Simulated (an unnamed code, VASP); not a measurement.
**One calculation of As, two programs**

```
CELL_PARAMETERS angstrom
3.83229 0.00000 0.00000
-1.91615 3.31886 0.00000
0.00000 0.00000 6.32328
ATOMIC_POSITIONS crystal
As 0.33333 0.66667 0.43750
As 0.66667 0.33333 0.93750
As 0.66667 0.33333 0.56250
As 0.33333 0.66667 0.06250
```

Alike in both runs: task relaxation of cell and atoms; functional r2SCAN; k mesh 6 × 6 × 4; occupations gaussian, width 0.1 eV; no spin polarisation.

```csv
,VASP,unnamed code
version,VASP 6.6.1,unnamed code
potentials or method,"VASP PAW PBE potentials, release 64 (As), cutoff 600 eV","scalar-relativistic, plane waves, PAW"
valence electrons in the cell,20,60
```

|  | VASP | unnamed code | unnamed code less VASP |
| --- | --- | --- | --- |
| gap on the k mesh at the Fermi level, each at its own relaxed structure (eV) | none | none | - |
| relaxed volume (Å³/atom) | 26.12 | 26.04 | -0.081 |
| relaxed cell length with the largest relative difference (Å) | 5.730 | 5.710 | -0.0193 |

VASP's potentials were made for PBE, not for r2SCAN. A gap of «none» marks a metal or a gap that the smearing closes. VASP's potentials hold 20 valence electrons a cell and the unnamed code's 60, so a difference there can come from the potentials and not from the codes.

Noted on VASP's run: the volume moved by over 15 %.
